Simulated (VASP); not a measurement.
# W (P-1) in VASP: single point with r2SCAN

Aim: the single point of W with r2SCAN.

All numbers are computed with VASP 6.6.1; they aren't measurements. Logs are shortened: lines on timing, memory, paths and dates and some standing lists are left out, and cuts for length are marked.

## 1. The cell of the first run

The typed cell holds 1 atom: a = 2.665 Å, b = 2.722 Å, c = 2.831 Å, α = 109.56°, β = 109.25°, γ = 109.24°.

## 2. Single point, r2SCAN

Contents of POSCAR:

```
W
1.0
   -1.5613594700      1.5199976588      1.5349157827
    1.5544197073     -1.5763231879      1.5843015492
    1.6482537781      1.6632174961     -1.5912413119
W
1
Direct
    0.0000000000      0.0000000000      0.0000000000
```

Contents of INCAR.step1:

```
SYSTEM = W
ALGO     = Normal         ! electronic algorithm
EDIFF    = 1E-5           ! SCF threshold, eV
ENCUT    = 550            ! plane-wave cutoff, eV
GGA      = PE             ! functional
GGA_COMPAT= .FALSE.      
ISMEAR   = 0              ! smearing method
LASPH    = .TRUE.         ! aspherical terms in the spheres
LCHARG   = .FALSE.        ! write CHGCAR
LREAL    = .FALSE.        ! projectors in reciprocal space
LWAVE    = .TRUE.         ! write WAVECAR
NBANDS   = 13             ! bands
NELM     = 120            ! most SCF steps
PREC     = Accurate       ! precision mode
SIGMA    = 0.15           ! smearing width, eV
```

Contents of INCAR.step2:

```
SYSTEM = W
ALGO     = Normal         ! electronic algorithm
EDIFF    = 1E-6           ! SCF threshold, eV
ENCUT    = 550            ! plane-wave cutoff, eV
GGA_COMPAT= .FALSE.      
ISIF     = 2              ! what is computed and relaxed
ISMEAR   = 0              ! smearing method
ISTART   = 1            
LASPH    = .TRUE.         ! aspherical terms in the spheres
LCHARG   = .FALSE.        ! write CHGCAR
LMIXTAU  = .TRUE.       
LREAL    = .FALSE.        ! projectors in reciprocal space
LWAVE    = .FALSE.        ! write WAVECAR
METAGGA  = R2SCAN         ! meta-GGA
NBANDS   = 13             ! bands
NELM     = 120            ! most SCF steps
PREC     = Accurate       ! precision mode
SIGMA    = 0.15           ! smearing width, eV
```

Contents of KPOINTS:

```
k-points
0
G
  16 16 16
  0 0 0
```

Potentials or basis: VASP PAW PBE potentials, release 64 (W_sv).

The run is started by

```bash
$ cat potpaw_PBE.64/W_sv/POTCAR > POTCAR
$ cp INCAR.step1 INCAR
$ mpirun -np 1 vasp_std > vasp.out
$ cp INCAR.step2 INCAR
$ mpirun -np 1 vasp_std > vasp.out
```

OUTCAR:

```text
SYSTEM = W
   EDIFF = 1E-6
   ENCUT = 550
   ISIF = 2
   ISMEAR = 0
   ISTART = 1
   LASPH = .TRUE.
   LREAL = .FALSE.
   METAGGA = R2SCAN
   NELM = 120
   PREC = Accurate

 ion  position               nearest neighbor table
   1  0.000  0.000  0.000-

  LATTYP: Found a triclinic cell.
 ALAT       =     3.1197335606
 B/A-ratio  =     2.6280429992
 C/A-ratio  =     1.6990923917
 COS(alpha) =     0.0033003913
 COS(beta)  =     0.2605457994
 COS(gamma) =     0.9591825819

  Lattice vectors:

 A1 = (   0.0069397627,   0.0563255291,  -3.1192173319)
 A2 = (   1.6621333035,   1.7758685543,  -7.8296759757)
 A3 = (  -1.7282083235,  -4.7901071219,  -1.4716504908)

Analysis of symmetry for initial positions (statically):
=====================================================================
 Subroutine PRICEL returns:
 Original cell was already a primitive cell.

 Routine SETGRP: Setting up the symmetry group for a
 triclinic supercell.

 Subroutine GETGRP returns: Found  2 space group operations
 (whereof  2 operations were pure point group operations)
 out of a pool of  2 trial point group operations.

The static configuration has the point symmetry S_2 .

Analysis of symmetry for dynamics (positions and initial velocities):
=====================================================================
 Subroutine PRICEL returns:
 Original cell was already a primitive cell.

 Routine SETGRP: Setting up the symmetry group for a
 triclinic supercell.

 Subroutine GETGRP returns: Found  2 space group operations
 (whereof  2 operations were pure point group operations)
 out of a pool of  2 trial point group operations.

The dynamic configuration has the point symmetry S_2 .

 Subroutine INISYM returns: Found  2 space group operations
 (whereof  2 operations are pure point group operations),
 and found     1 'primitive' translations

----------------------------------------------------------------------------------------

                                     Primitive cell

  volume of cell :      15.8830

  direct lattice vectors                    reciprocal lattice vectors
    -1.561359470  1.519997659  1.534915783    -0.007978814  0.320140318  0.326356452
     1.554419707 -1.576323188  1.584301549     0.313012822 -0.002860357  0.321237996
     1.648253778  1.663217496 -1.591241312     0.303951316  0.305960357  0.006201148

  length of vectors
     2.665371032  2.722320117  2.831091992     0.457233003  0.448529885  0.431319599

  position of ions in fractional coordinates (direct lattice)
     0.000000000  0.000000000  0.000000000

  ion indices of the primitive-cell ions
   primitive index   ion index
                 1           1

----------------------------------------------------------------------------------------

 KPOINTS: k-points

Automatic generation of k-mesh.
 Grid dimensions read from file:
 generate k-points for:   16   16   16

 Generating k-lattice:

  Cartesian coordinates                     Fractional coordinates (reciprocal lattice)
    -0.000498676  0.020008770  0.020397278     0.062500000  0.000000000  0.000000000
     0.019563301 -0.000178772  0.020077375     0.000000000  0.062500000  0.000000000
     0.018996957  0.019122522  0.000387572     0.000000000 -0.000000000  0.062500000

  Length of vectors
     0.028577063  0.028033118  0.026957475

  Shift w.r.t. Gamma in fractional coordinates (k-lattice)
     0.000000000  0.000000000  0.000000000

 Subroutine IBZKPT returns following result:
 ===========================================

 Found   2052 irreducible k-points:

 Following reciprocal coordinates:
            Coordinates               Weight
  0.000000  0.000000  0.000000      1.000000
  0.062500  0.000000  0.000000      2.000000
  0.125000  0.000000  0.000000      2.000000
  0.187500  0.000000 -0.000000      2.000000
  0.250000  0.000000  0.000000      2.000000
  0.312500  0.000000  0.000000      2.000000
[... 16 lines left out ...]
 -0.187500  0.062500  0.000000      2.000000
 -0.125000  0.062500 -0.000000      2.000000
 [... further k-points ...]
   k-points           NKPTS =   2052   k-points in BZ     NKDIM =   2052   number of bands    NBANDS=     13
   number of dos      NEDOS =    301   number of ions     NIONS =      1
   total plane-waves  NPLWV =  11520
   dimension x,y,z NGX =    20 NGY =   24 NGZ =   24
   dimension x,y,z NGXF=    40 NGYF=   48 NGZF=   48
   ions per type =               1
   NGX,Y,Z   is equivalent  to a cutoff of  12.47, 14.66, 14.09 a.u.
   NGXF,Y,Z  is equivalent  to a cutoff of  24.95, 29.31, 28.19 a.u.
 SYSTEM =  W
   PREC   = accura    normal or accurate (medium, high low for compatibility)
   ISTART =      1    job   : 0-new  1-cont  2-samecut
   ICHARG =      0    charge: 1-file 2-atom 10-const
   ISPIN  =      1    spin polarized calculation?
   LNONCOLLINEAR =      F non collinear calculations
   LSORBIT =      F    spin-orbit coupling
   LASPH  =      T    aspherical Exc in radial PAW
   ENCUT  =  550.0 eV  40.42 Ry    6.36 a.u.   5.10  5.21  5.41*2*pi/ulx,y,z
   NELM   =    120;   NELMIN=  2; NELMDL=  0     # of ELM steps
   EDIFF  = 0.1E-05   stopping-criterion for ELM
   LREAL  =      F    real-space projection
   EDIFFG = 0.1E-04   stopping-criterion for IOM
   NSW    =      0    number of steps for IOM
   IBRION =     -1    ionic relax: 0-MD 1-quasi-New 2-CG
   NFREE  =      0    steps in history (QN), initial steepest desc. (CG)
   ISIF   =      2    stress and relaxation
   ISYM   =      2    0-nonsym 1-usesym 2-fastsym
   POTIM  = 0.5000    time-step for ionic-motion
   TEBEG  =    0.0;   TEEND  =   0.0 temperature during run
   PSTRESS=    0.0 pullay stress
   NELECT =      14.0000    total number of electrons
   NUPDOWN=      -1.0000    fix difference up-down
   EMIN   =  10.00;   EMAX   =-10.00  energy-range for DOS
   EFERMI =   0.00;   METHOD = LEGACY
   ISMEAR =     0;   SIGMA  =   0.15  broadening in eV -4-tet -1-fermi 0-gaus
   EFERMI_NEDOS =   21; number of points for ismear=-14 and -15
   IALGO  =     38    algorithm
   IMIX   =      4    mixing-type and parameters
     AMIX     =   0.40;   BMIX     =  1.00
     AMIX_MAG =   1.60;   BMIX_MAG =  1.00
  volume/ion in A,a.u.               =      15.88       107.18
  Fermi-wavevector in a.u.,A,eV,Ry     =   1.569664  2.966235 33.522646  2.463845
  Thomas-Fermi vector in A             =   2.671513
   LORBIT       =      0    0 simple, 1 ext, 2 COOP (PROOUT), +10 PAW based schemes
   METAGGA = R2SCAN    functional components
   LHFCALC =     F    Hartree Fock is set to
   AEXX    =    0.0000 exact exchange contribution
   IVDW    =     0    specifies the selected vdW correction
   LEPSILON=     F    determine dielectric tensor
   LRPA    =     F    only Hartree local field effects (RPA)
 non-spin polarized calculation
 Gauss-broadening in eV      SIGMA  =   0.15
  energy-cutoff  :      550.00
  volume of cell :       15.88
 maximum number of plane-waves:       477
   NGX = 11   NGY = 11   NGZ = 11

 number of electron      14.0000000 magnetization

 Free energy of the ion-electron system (eV)
  ---------------------------------------------------
  ext. energy  EPLUGINS =         0.00000000
  ---------------------------------------------------
  free energy    TOTEN  =       -51.31903895 eV

  energy without entropy =      -51.31508673  energy(sigma->0) =      -51.31706284

 E-fermi :  11.2832     XC(G=0): -14.9427

 val. band max:       11.2806506766   @ k =   0.1250  -0.1875   0.1250
 cond. band min:      11.2939592101   @ k =   0.1875  -0.1875   0.1250
 fundamental gap:      0.0133085335
 Fermi energy:        11.2832477942

 k-point     1 :       0.0000    0.0000    0.0000
  band No.  band energies     occupation
      1     -64.8550      2.00000
      2     -27.8233      2.00000
      3     -27.7075      2.00000
      4     -27.6036      2.00000
      5       1.1493      2.00000
      6       9.3805      2.00000
      7       9.7666      2.00000
      8      10.6860      2.00000
      9      13.7137      0.00000
     10      14.1047      0.00000
     11      25.8167      0.00000
     12      26.6240      0.00000
     13      27.2000      0.00000

 k-point     2 :       0.0625    0.0000    0.0000
  band No.  band energies     occupation
      1     -64.8484      2.00000
      2     -27.8362      2.00000
      3     -27.7309      2.00000
      4     -27.6492      2.00000
      5       1.3574      2.00000
      6       9.5464      2.00000
      7       9.7333      2.00000
      8      10.6187      2.00000
      9      13.6466      0.00000
     10      13.8892      0.00000
     11      26.1197      0.00000
     12      26.9339      0.00000
     13      27.6698      0.00000

 k-point     3 :       0.1250    0.0000    0.0000
  band No.  band energies     occupation
      1     -64.8297      2.00000
      2     -27.9112      2.00000
      3     -27.8268      2.00000
      4     -27.7087      2.00000
      5       1.9515      2.00000
      6       9.5043      2.00000
      7       9.9609      2.00000
      8      10.6013      2.00000
      9      13.2349      0.00000
     10      13.7338      0.00000
     11      26.7781      0.00000
     12      27.8768      0.00000
     13      28.8165      0.00000
[... 305 lines left out ...]
 k-point    23 :      -0.1875    0.0625    0.0000
  band No.  band energies     occupation
      1     -64.8103      2.00000
      2     -28.0433      2.00000
      3     -27.8749      2.00000
      4     -27.7519      2.00000
      5       2.5122      2.00000
      6       9.3826      2.00000
      7      10.0291      2.00000
      8      10.9334      1.99903
      9      12.6573      0.00000
     10      13.8452      0.00000
     11      27.0732      0.00000
     12      28.8309      0.00000
     13      29.6097      0.00000

 k-point    24 :      -0.1250    0.0625   -0.0000
  band No.  band energies     occupation
      1     -64.8345      2.00000
      2     -27.8357      2.00000
      3     -27.8103      2.00000
      4     -27.7354      2.00000
      5       1.7642      2.00000
      6       9.6732      2.00000
      7      10.0838      2.00000
      8      10.3632      2.00000
      9      13.0709      0.00000
     10      13.8868      0.00000
     11      26.4044      0.00000
     12      27.8660      0.00000
     13      28.5008      0.00000

 [... further k-points ...]

------------------------ aborting loop because EDIFF is reached ----------------------------------------

  FORCE on cell =-STRESS in cart. coord.  units (eV):
  Direction    XX          YY          ZZ          XY          YZ          ZX
  --------------------------------------------------------------------------------------
  -------------------------------------------------------------------------------------
  Total       -0.1314260      0.0787752      0.8293815     -0.8553153      0.5301254     -0.0321402
  in kB      -13.2574340      7.9463534     83.6628114    -86.2788499     53.4757297     -3.2421059
  external PRESSURE =      26.1172436 kB  Pullay stress =       0.0000000 kB

 VOLUME and BASIS-vectors are now :
 -----------------------------------------------------------------------------
  energy-cutoff  :      550.00
  volume of cell :       15.88
      direct lattice vectors                 reciprocal lattice vectors
    -1.561359470  1.519997659  1.534915783    -0.007978814  0.320140318  0.326356452
     1.554419707 -1.576323188  1.584301549     0.313012822 -0.002860357  0.321237996
     1.648253778  1.663217496 -1.591241312     0.303951316  0.305960357  0.006201148

 POSITION                                       TOTAL-FORCE (eV/Angst)
 -----------------------------------------------------------------------------------
      0.00000      0.00000      0.00000         0.000000     -0.000000      0.000000
 -----------------------------------------------------------------------------------
    total drift:                               -0.000000     -0.000000     -0.000000

  FREE ENERGIE OF THE ION-ELECTRON SYSTEM (eV)
  ---------------------------------------------------
  free  energy   TOTEN  =       -51.3190389527 eV

  energy  without entropy=      -51.3150867297  energy(sigma->0) =      -51.31706284
```

Wall time 31 min (1 thread of Intel Xeon 8259CL, shared host); peak memory 0.51 GiB.

Results:

```yaml
Free_energy: -51.3190 eV
Pressure: 2.6 GPa
Band_gap_on_the_k_mesh: zero (bands 7 and 8 overlap by 5.47 eV)
```

Stress tensor (GPa, compression positive):
```
-1.33 -8.63 -0.32
-8.63  0.79  5.35
-0.32  5.35  8.37
```

Levels at points of the mesh, in eV from the Fermi level:
```csv
k point,band 4,band 5,band 6,band 7,band 8,band 9,band 10,band 11
"(0.00, 0.00, 0.00)",-38.89,-10.13,-1.90,-1.52,-0.60,2.43,2.82,14.53
"(0.50, 0.00, 0.00)",-39.04,-6.53,-3.84,0.93,2.34,3.25,6.52,11.66
"(0.00, 0.50, 0.00)",-38.97,-6.56,-3.87,0.58,2.46,3.52,6.31,11.69
"(0.50, 0.50, 0.00)",-39.05,-6.52,-3.38,0.87,1.76,2.79,6.63,11.71
"(0.00, 0.00, 0.50)",-38.91,-6.65,-3.73,-0.09,2.50,3.74,5.88,10.77
"(0.50, 0.00, 0.50)",-39.00,-6.56,-3.84,0.53,2.43,3.50,6.11,11.81
"(0.00, 0.50, 0.50)",-38.95,-6.60,-4.04,0.29,2.84,3.82,6.03,11.29
"(0.50, 0.50, 0.50)",-39.84,-6.05,-6.01,4.52,5.37,5.98,7.96,8.60
```

Caveat: the stress differs along the axes, from -1 to 8 GPa; the PAW data sets were made with another functional, which shifts forces and pressure a little; spin-orbit coupling is left out, which moves the levels of the heavy elements.
